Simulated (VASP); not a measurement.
Co:

```
CELL_PARAMETERS angstrom
0.00000 2.46343 2.46343
2.46343 0.00000 2.46343
2.46343 2.46343 0.00000
ATOMIC_POSITIONS crystal
Co 0.12500 0.12500 0.12500
Co 0.87500 0.87500 0.87500
```

This isn't the form of Co at room conditions, which is hcp.

| Item | Value |
| --- | --- |
| Program | VASP 6.6.1 |
| Task | relaxation of cell and atoms |
| Functional | PBEsol |
| Potentials or basis | VASP PAW PBE potentials, release 64 (Co) |
| Cutoff | 600 eV |
| k mesh | 11 × 11 × 11 |
| Occupations | fermi-dirac, width 0.1 eV |
| Spin | no spin polarisation |

At the start: pressure -7.5 GPa; volume 14.95 Å³/atom.

Problem. Where does the relaxation end?

Solution. Over 3 steps the energy falls by 21.2 meV/atom and the volume is 14.10 Å³/atom (-5.7 %); space group Fd-3m (No. 227, to 0.1 Å) before and after.

The path:
| step | energy change (eV) | largest force (eV/Å) | pressure (GPa) | volume (Å³) |
| --- | --- | --- | --- | --- |
| 1 | 0.0000 | 0.0000 | -7.50 | 29.90 |
| 2 | -0.0163 | 0.0000 | 7.18 | 26.97 |
| 3 | -0.0424 | 0.0000 | -0.01 | 28.20 |

Final structure:
```
Co
1.0
     0.00000    2.41575    2.41575
     2.41575    0.00000    2.41575
     2.41575    2.41575    0.00000
Co
2
Cartesian
  0.6039 0.6039 0.6039
  4.2276 4.2276 4.2276
```

Caveat: the PAW data sets were made with another functional, which shifts forces and pressure a little; the run has no spin polarisation.

Time and hardware: the PBEsol cell relaxation behind this (2 atoms in its input) needed 32 s of wall time on one MPI rank of AMD EPYC 9R45 (Zen 5). Command: `mpirun -np 1 vasp_std > vasp.out`. The host was shared with other jobs.
